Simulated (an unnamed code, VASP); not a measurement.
Two plane-wave programs on AgS

```
Ag S
1.0
     0.00000    2.64888    2.64888
     2.64888    0.00000    2.64888
     2.64888    2.64888    0.00000
Ag S
1 1
Direct
  0.00000 0.00000 0.00000
  0.50000 0.50000 0.50000
```

Change from the starting cell: species swapped into the TlBr type (Fm-3m, No. 225).

Alike in both runs: task relaxation of cell and atoms; functional PBE; k mesh 18 × 18 × 18; occupations gaussian, width 0.1 eV; no spin polarisation.

|  | VASP | unnamed code |
| --- | --- | --- |
| version | VASP 6.6.1 | unnamed code |
| potentials or method | VASP PAW PBE potentials, release 64 (Ag, S) | scalar-relativistic, plane waves, PAW |
| plane-wave cutoff (eV) | 600 | 420 |
| valence electrons in the cell | 17 | 25 |

|  | VASP | unnamed code | unnamed code less VASP |
| --- | --- | --- | --- |
| gap on the k mesh at the Fermi level, each at its own relaxed structure (eV) | none | none | - |
| relaxed volume (Å³/atom) | 18.40 | 18.43 | +0.031 |
| relaxed length of the cell vector where the two differ most in proportion (Å) | 3.733 | 3.736 | +0.0021 |

A gap of «none» marks a metal or a gap that the smearing closes. VASP's potentials hold 17 valence electrons a cell and the unnamed code's 25, so a difference there can come from the potentials and not from the codes.

How long it took:

|  | VASP | unnamed code |
| --- | --- | --- |
| wall time | not given | 28 s |
| run on | 1 core | 1 thread |
| processor | Intel Xeon 6975P-C (Granite Rapids) | Arm Neoverse V1 |
| launch command | `mpirun -np 1 vasp_std > vasp.out` | `dft run input.yaml --threads 1 --pin off --max-ram 2048MiB --backend cpu --events-out ev --progress --plain --runs-dir out` |

Each run was timed once on a host shared with other jobs, which can slow it. The unnamed code's time covers its whole relaxation, of 4 steps. The unnamed code was a development build. These times show the scale of the cost.
